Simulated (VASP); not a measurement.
# Cu (I4/mmm) in VASP: a series of runs

Runs on Cu. Level: PBEsol. Tasks: single point.

Program: VASP 6.6.1. These are calculated values, not measurements. Logs are shortened: lines on timing, memory, paths and dates and some standing lists are left out, and cuts for length are marked.

## 1. The cell of the first run

Symmetry: I4/mmm, No. 139, tetragonal system. Conventional cell: a = 2.591 Å, b = 2.591 Å, c = 3.371 Å, α = 90.00°, β = 90.00°, γ = 90.00°. Within 3.4 Å of Cu (site symmetry 4/mmm) lie 14 Cu at 2.49 to 3.37 Å.

## 2. Single point, PBEsol

INCAR

```
  PREC = Accurate
  ENCUT = 520
  EDIFF = 1E-7
  ISMEAR = 0
  SIGMA = 0.15
  LREAL = False
  LASPH = True
  NELM = 60
  ALGO = Fast
  ISIF = 2
  LWAVE = False
  LCHARG = True
  GGA = PS
  LELF = True
  LVHAR = True
  NBANDS = 12
```

KPOINTS

```
regular mesh
0
Gamma
  32 32 32
```

POSCAR

```
Cu
1.0
    0.0000000000      1.8319005533      1.6853485091
    1.8319005533      0.0000000000      1.6853485091
    1.8319005533      1.8319005533      0.0000000000
Cu
1
Direct
    0.0000000000      0.0000000000      0.0000000000
```

Potentials or basis: VASP PAW PBE potentials, release 64 (Cu).

Command:

```
$ cat potpaw_PBE.64/Cu/POTCAR > POTCAR
$ mpirun -np 1 vasp_std > vasp.out
```

OUTCAR:

```text
PREC = Accurate
   ENCUT = 520
   EDIFF = 1E-7
   ISMEAR = 0
   LREAL = False
   LASPH = True
   NELM = 60
   ISIF = 2
   GGA = PS

 ion  position               nearest neighbor table
   1  0.000  0.000  0.000-

  LATTYP: Found a body centered tetragonal cell.
 ALAT       =     2.5906986074
 C/A-ratio  =     1.3010764774

  Lattice vectors:

 A1 = (   0.0000000000,  -1.8319005533,  -1.6853485091)
 A2 = (   0.0000000000,   1.8319005533,  -1.6853485091)
 A3 = (   1.8319005533,   0.0000000000,   1.6853485091)

Analysis of symmetry for initial positions (statically):
=====================================================================
 Subroutine PRICEL returns:
 Original cell was already a primitive cell.

 Routine SETGRP: Setting up the symmetry group for a
 body centered tetragonal supercell.

 Subroutine GETGRP returns: Found 16 space group operations
 (whereof 16 operations were pure point group operations)
 out of a pool of 16 trial point group operations.

The static configuration has the point symmetry D_4h.

Analysis of symmetry for dynamics (positions and initial velocities):
=====================================================================
 Subroutine PRICEL returns:
 Original cell was already a primitive cell.

 Routine SETGRP: Setting up the symmetry group for a
 body centered tetragonal supercell.

 Subroutine GETGRP returns: Found 16 space group operations
 (whereof 16 operations were pure point group operations)
 out of a pool of 16 trial point group operations.

The dynamic configuration has the point symmetry D_4h.

 Subroutine INISYM returns: Found 16 space group operations
 (whereof 16 operations are pure point group operations),
 and found     1 'primitive' translations

----------------------------------------------------------------------------------------

                                     Primitive cell

  volume of cell :      11.3116

  direct lattice vectors                    reciprocal lattice vectors
     0.000000000  1.831900553  1.685348509    -0.272940580  0.272940580  0.296674544
     1.831900553  0.000000000  1.685348509     0.272940580 -0.272940580  0.296674544
     1.831900553  1.831900553  0.000000000     0.272940580  0.272940580 -0.296674544

  length of vectors
     2.489228642  2.489228642  2.590698607     0.486835604  0.486835604  0.486835604

  position of ions in fractional coordinates (direct lattice)
     0.000000000  0.000000000  0.000000000

  ion indices of the primitive-cell ions
   primitive index   ion index
                 1           1

----------------------------------------------------------------------------------------

 KPOINTS: regular mesh

Automatic generation of k-mesh.
 Grid dimensions read from file:
 generate k-points for:   32   32   32

 Generating k-lattice:

  Cartesian coordinates                     Fractional coordinates (reciprocal lattice)
    -0.008529393  0.008529393  0.009271079     0.031250000  0.000000000  0.000000000
     0.008529393 -0.008529393  0.009271079     0.000000000  0.031250000  0.000000000
     0.008529393  0.008529393 -0.009271079     0.000000000  0.000000000  0.031250000

  Length of vectors
     0.015213613  0.015213613  0.015213613

  Shift w.r.t. Gamma in fractional coordinates (k-lattice)
     0.000000000  0.000000000  0.000000000

 Subroutine IBZKPT returns following result:
 ===========================================

 Found   2393 irreducible k-points:

 Following reciprocal coordinates:
            Coordinates               Weight
  0.000000  0.000000  0.000000      1.000000
  0.031250  0.000000  0.000000      8.000000
  0.062500  0.000000  0.000000      8.000000
  0.093750  0.000000  0.000000      8.000000
  0.125000  0.000000  0.000000      8.000000
  0.156250  0.000000  0.000000      8.000000
[... 16 lines left out ...]
  0.187500  0.031250  0.000000      8.000000
  0.218750  0.031250  0.000000      8.000000
 [... further k-points ...]
   k-points           NKPTS =   2393   k-points in BZ     NKDIM =   2393   number of bands    NBANDS=     12
   number of dos      NEDOS =    301   number of ions     NIONS =      1
   total plane-waves  NPLWV =   8000
   dimension x,y,z NGX =    20 NGY =   20 NGZ =   20
   dimension x,y,z NGXF=    40 NGYF=   40 NGZF=   40
   ions per type =               1
   NGX,Y,Z   is equivalent  to a cutoff of  13.36, 13.36, 12.83 a.u.
   NGXF,Y,Z  is equivalent  to a cutoff of  26.71, 26.71, 25.67 a.u.
 SYSTEM =  unknown system
   PREC   = accura    normal or accurate (medium, high low for compatibility)
   ISTART =      0    job   : 0-new  1-cont  2-samecut
   ICHARG =      2    charge: 1-file 2-atom 10-const
   ISPIN  =      1    spin polarized calculation?
   LNONCOLLINEAR =      F non collinear calculations
   LSORBIT =      F    spin-orbit coupling
   LASPH  =      T    aspherical Exc in radial PAW
   ENCUT  =  520.0 eV  38.22 Ry    6.18 a.u.   4.63  4.63  4.82*2*pi/ulx,y,z
   NELM   =     60;   NELMIN=  2; NELMDL= -5     # of ELM steps
   EDIFF  = 0.1E-06   stopping-criterion for ELM
   LREAL  =      F    real-space projection
   EDIFFG = 0.1E-05   stopping-criterion for IOM
   NSW    =      0    number of steps for IOM
   IBRION =     -1    ionic relax: 0-MD 1-quasi-New 2-CG
   NFREE  =      0    steps in history (QN), initial steepest desc. (CG)
   ISIF   =      2    stress and relaxation
   ISYM   =      2    0-nonsym 1-usesym 2-fastsym
   POTIM  = 0.5000    time-step for ionic-motion
   TEBEG  =    0.0;   TEEND  =   0.0 temperature during run
   PSTRESS=    0.0 pullay stress
   NELECT =      11.0000    total number of electrons
   NUPDOWN=      -1.0000    fix difference up-down
   EMIN   =  10.00;   EMAX   =-10.00  energy-range for DOS
   EFERMI =   0.00;   METHOD = LEGACY
   ISMEAR =     0;   SIGMA  =   0.15  broadening in eV -4-tet -1-fermi 0-gaus
   EFERMI_NEDOS =   21; number of points for ismear=-14 and -15
   IALGO  =     68    algorithm
   IMIX   =      4    mixing-type and parameters
     AMIX     =   0.40;   BMIX     =  1.00
     AMIX_MAG =   1.60;   BMIX_MAG =  1.00
  volume/ion in A,a.u.               =      11.31        76.33
  Fermi-wavevector in a.u.,A,eV,Ry     =   1.621927  3.064997 35.792115  2.630646
  Thomas-Fermi vector in A             =   2.715623
   LORBIT       =      0    0 simple, 1 ext, 2 COOP (PROOUT), +10 PAW based schemes
   GGA     = PS    functional components
   LHFCALC =     F    Hartree Fock is set to
   AEXX    =    0.0000 exact exchange contribution
   IVDW    =     0    specifies the selected vdW correction
   LEPSILON=     F    determine dielectric tensor
   LRPA    =     F    only Hartree local field effects (RPA)
 non-spin polarized calculation
 RMM-DIIS sequential band-by-band and
 Gauss-broadening in eV      SIGMA  =   0.15
  energy-cutoff  :      520.00
  volume of cell :       11.31
 maximum number of plane-waves:       315
   NGX =  9   NGY =  9   NGZ =  9

 number of electron      11.0000008 magnetization

 Free energy of the ion-electron system (eV)
  ---------------------------------------------------
  ext. energy  EPLUGINS =         0.00000000
  ---------------------------------------------------
  free energy    TOTEN  =        -4.30236269 eV

  energy without entropy =       -4.29906102  energy(sigma->0) =       -4.30071185

 E-fermi :   7.9490     XC(G=0): -13.1615

 val. band max:        7.9483036762   @ k =   0.4375   0.3438   0.0312
 cond. band min:       7.9503312666   @ k =   0.5000   0.0938   0.2500
 fundamental gap:      0.0020275904
 Fermi energy:         7.9490170453

 k-point     1 :       0.0000    0.0000    0.0000
  band No.  band energies     occupation
      1      -1.7769      2.00000
      2       4.6649      2.00000
      3       4.6649      2.00000
      4       5.0630      2.00000
      5       5.4477      2.00000
      6       5.8502      2.00000
      7      31.0132      0.00000
      8      33.7320      0.00000
      9      33.7320      0.00000
     10      34.2293      0.00000
     11      36.2672      0.00000
     12      36.5358      0.00000

 k-point     2 :       0.0312    0.0000    0.0000
  band No.  band energies     occupation
      1      -1.7400      2.00000
      2       4.6634      2.00000
      3       4.6723      2.00000
      4       5.0631      2.00000
      5       5.4464      2.00000
      6       5.8458      2.00000
      7      30.8567      0.00000
      8      33.1549      0.00000
      9      33.5920      0.00000
     10      33.9879      0.00000
     11      36.5070      0.00000
     12      36.7142      0.00000

 k-point     3 :       0.0625    0.0000    0.0000
  band No.  band energies     occupation
      1      -1.6296      2.00000
      2       4.6575      2.00000
      3       4.6932      2.00000
      4       5.0649      2.00000
      5       5.4434      2.00000
      6       5.8335      2.00000
      7      30.1787      0.00000
      8      32.2886      0.00000
      9      33.2519      0.00000
     10      33.6635      0.00000
     11      36.9815      0.00000
     12      37.1547      0.00000
[... 286 lines left out ...]
 k-point    23 :       0.1875    0.0312    0.0000
  band No.  band energies     occupation
      1      -0.5652      2.00000
      2       4.5819      2.00000
      3       4.7986      2.00000
      4       5.0884      2.00000
      5       5.5620      2.00000
      6       5.7250      2.00000
      7      24.4291      0.00000
      8      30.5432      0.00000
      9      30.6446      0.00000
     10      34.2123      0.00000
     11      37.2142      0.00000
     12      37.8945      0.00000

 k-point    24 :       0.2188    0.0312    0.0000
  band No.  band energies     occupation
      1      -0.1449      2.00000
      2       4.5383      2.00000
      3       4.7967      2.00000
      4       5.1186      2.00000
      5       5.6352      2.00000
      6       5.7219      2.00000
      7      22.8037      0.00000
      8      30.2202      0.00000
      9      30.2439      0.00000
     10      34.2114      0.00000
     11      37.1901      0.00000
     12      37.3750      0.00000

 [... further k-points ...]

------------------------ aborting loop because EDIFF is reached ----------------------------------------

  FORCE on cell =-STRESS in cart. coord.  units (eV):
  Direction    XX          YY          ZZ          XY          YZ          ZX
  --------------------------------------------------------------------------------------
  -------------------------------------------------------------------------------------
  Total       -0.0056865     -0.0056865      0.2307528      0.0000000      0.0000000      0.0000000
  in kB       -0.8054326     -0.8054326     32.6839118      0.0000000      0.0000000      0.0000000
  external PRESSURE =      10.3576822 kB  Pullay stress =       0.0000000 kB

 VOLUME and BASIS-vectors are now :
 -----------------------------------------------------------------------------
  energy-cutoff  :      520.00
  volume of cell :       11.31
      direct lattice vectors                 reciprocal lattice vectors
     0.000000000  1.831900553  1.685348509    -0.272940580  0.272940580  0.296674544
     1.831900553  0.000000000  1.685348509     0.272940580 -0.272940580  0.296674544
     1.831900553  1.831900553  0.000000000     0.272940580  0.272940580 -0.296674544

 POSITION                                       TOTAL-FORCE (eV/Angst)
 -----------------------------------------------------------------------------------
      0.00000      0.00000      0.00000         0.000000      0.000000      0.000000
 -----------------------------------------------------------------------------------
    total drift:                                0.000000     -0.000000      0.000000

  FREE ENERGIE OF THE ION-ELECTRON SYSTEM (eV)
  ---------------------------------------------------
  free  energy   TOTEN  =        -4.3023626871 eV

  energy  without entropy=       -4.2990610205  energy(sigma->0) =       -4.30071185
```

It took 7.1 min on 1 thread of Intel Xeon Platinum 8259CL at 2.50GHz (Skylake/Cascade Lake), shared host; peak memory 0.41 GiB.

What came out:

| Property | Result |
| --- | --- |
| Free energy | -4.3024 eV |
| Pressure | 1.0 GPa |
| Band gap on the k mesh | zero (an odd number of electrons rules out a gap without spin polarisation) |

Levels at points of the mesh, in eV from the Fermi level:
```tsv
k point	band 2	band 3	band 4	band 5	band 6	band 7	band 8	band 9	band 10	band 11
(0.00, 0.00, 0.00)	-3.28	-3.28	-2.89	-2.50	-2.10	23.06	25.78	25.78	26.28	28.32
(0.50, 0.00, 0.00)	-3.42	-2.97	-1.77	-1.58	-1.15	3.99	20.60	21.35	24.56	25.10
(0.50, 0.50, 0.00)	-4.70	-1.69	-1.51	-1.51	2.75	8.94	12.05	12.05	16.91	19.72
(0.50, 0.00, 0.50)	-4.61	-1.71	-1.66	-1.41	0.83	6.67	14.10	14.18	18.64	21.68
```

Caveat: the PAW data sets were made with another functional, which shifts forces and pressure a little.

## 3. Single point, PBEsol

INCAR

```
PREC = Accurate ; ENCUT = 520
EDIFF = 1E-7 ; ISMEAR = 0
SIGMA = 0.15 ; LREAL = F
LASPH = T ; NELM = 60
ALGO = Fast ; ISIF = 2
LWAVE = F ; LCHARG = F
GGA = PS ; NBANDS = 12
```

KPOINTS

```
Automatic mesh
0
Gamma
  32 32 32
```

POSCAR

```
Cu
1.0
    0.0000000000      2.0568062535      1.3369240648
    2.0568062535      0.0000000000      1.3369240648
    2.0568062535      2.0568062535      0.0000000000
Cu
1
Direct
    0.0000000000      0.0000000000      0.0000000000
```

Potentials or basis: VASP PAW PBE potentials, release 64 (Cu).

Command:

```
$ cat potpaw_PBE.64/Cu/POTCAR > POTCAR
$ mpirun -np 1 vasp_std > vasp.out
```

Wall time 6 min (1 thread of Intel Xeon Platinum 8259CL at 2.50GHz (Skylake/Cascade Lake), shared host); peak memory 0.41 GiB.

The run converged. Its results:

```yaml
Free_energy: -4.2717 eV
Pressure: 1.9 GPa
Band_gap_on_the_k_mesh: zero (an odd number of electrons rules out a gap without spin polarisation)
```

Stress tensor (GPa, compression positive):
```
1.73 0.00 0.00
0.00 1.73 0.00
0.00 0.00 2.34
```

Levels at points of the mesh, in eV from the Fermi level:
```tsv
k point	band 4	band 5	band 6	band 7	band 8	band 9
(0.00, 0.00, 0.00)	-3.10	-2.39	-1.99	24.45	24.45	26.91
(0.50, 0.00, 0.00)	-1.86	-1.38	-0.48	4.92	17.15	17.27
(0.50, 0.50, 0.00)	-1.59	-1.50	7.29	7.29	10.64	13.08
(0.50, 0.00, 0.50)	-2.13	-1.42	-1.15	3.97	19.40	19.86
```

Caveat: the PAW data sets were made with another functional, which shifts forces and pressure a little.

## 4. Single point, PBEsol

INCAR

```
PREC = Accurate ; ENCUT = 520
EDIFF = 1E-6 ; ISMEAR = 0
SIGMA = 0.15 ; LREAL = F
LASPH = T ; NELM = 80
ALGO = Fast ; ISIF = 2
LWAVE = F ; LCHARG = T
GGA = PS ; LELF = T
LVHAR = T ; NBANDS = 12
```

KPOINTS is that of step 3.

POSCAR

```
Cu
1.0
    0.0000000000      1.5564460917      2.3346691375
    1.5564460917      0.0000000000      2.3346691375
    1.5564460917      1.5564460917      0.0000000000
Cu
1
Direct
    0.0000000000      0.0000000000      0.0000000000
```

Command:

```
$ cat potpaw_PBE.64/Cu/POTCAR > POTCAR
$ mpirun -np 1 vasp_std > vasp.out
```

Run time: 6 min. Hardware: 1 thread of Intel Xeon Platinum 8259CL at 2.50GHz (Skylake/Cascade Lake), shared host; peak memory 0.41 GiB.

Results (log left out):

```yaml
Free_energy: -3.7932 eV
Pressure: 20.1 GPa
Band_gap_on_the_k_mesh: zero (an odd number of electrons rules out a gap without spin polarisation)
```

Stress tensor (GPa, compression positive):
```
 42.54   0.00   0.00
  0.00  42.54   0.00
  0.00   0.00 -24.70
```

Levels at points of the mesh, in eV from the Fermi level:
```
           k point  band 3  band 4  band 5  band 6  band 7  band 8  band 9  band 10
(0.00, 0.00, 0.00)   -3.78   -2.15   -2.15   -1.37   17.32   22.36   25.91    27.94
(0.50, 0.00, 0.00)   -2.47   -1.69   -1.67   -0.63    4.85   13.02   18.89    28.68
(0.50, 0.50, 0.00)   -2.57   -1.58   -1.58   -1.31    1.55   20.93   20.93    24.61
(0.50, 0.00, 0.50)   -2.57   -1.89   -0.57    5.07   11.37   11.38   12.86    16.98
```

Caveat: the stress differs along the axes, from -25 to 43 GPa; the PAW data sets were made with another functional, which shifts forces and pressure a little.

## 5. The runs side by side

```csv
cell,further INCAR settings,gap on the mesh (eV),pressure (GPa)
"a = 2.489, b = 2.489, c = 2.591 Å, angles 58.6, 58.6, 62.7°, 1 atom",ALGO = Fast; EDIFF = 1e-07; NBANDS = 12,none,1.0
"a = 2.453, b = 2.453, c = 2.909 Å, angles 53.6, 53.6, 72.7°, 1 atom",ALGO = Fast; EDIFF = 1e-07; NBANDS = 12,none,1.9
"a = 2.806, b = 2.806, c = 2.201 Å, angles 66.9, 66.9, 46.2°, 1 atom",ALGO = Fast; EDIFF = 1e-06; NBANDS = 12,none,20.1
```

Alike in all rows: task single point; level PBEsol; potentials or basis VASP PAW PBE potentials, release 64 (Cu); no spin polarisation; k mesh 32 × 32 × 32; cutoff (eV) 520; smearing gaussian 0.15 eV.

Caveats: the PAW data sets were made with another functional, which shifts forces and pressure a little; the stress differs along the axes, from -25 to 43 GPa (at least some runs).

Total energies depend on the potentials used, so only differences within one code and one set of settings carry meaning.
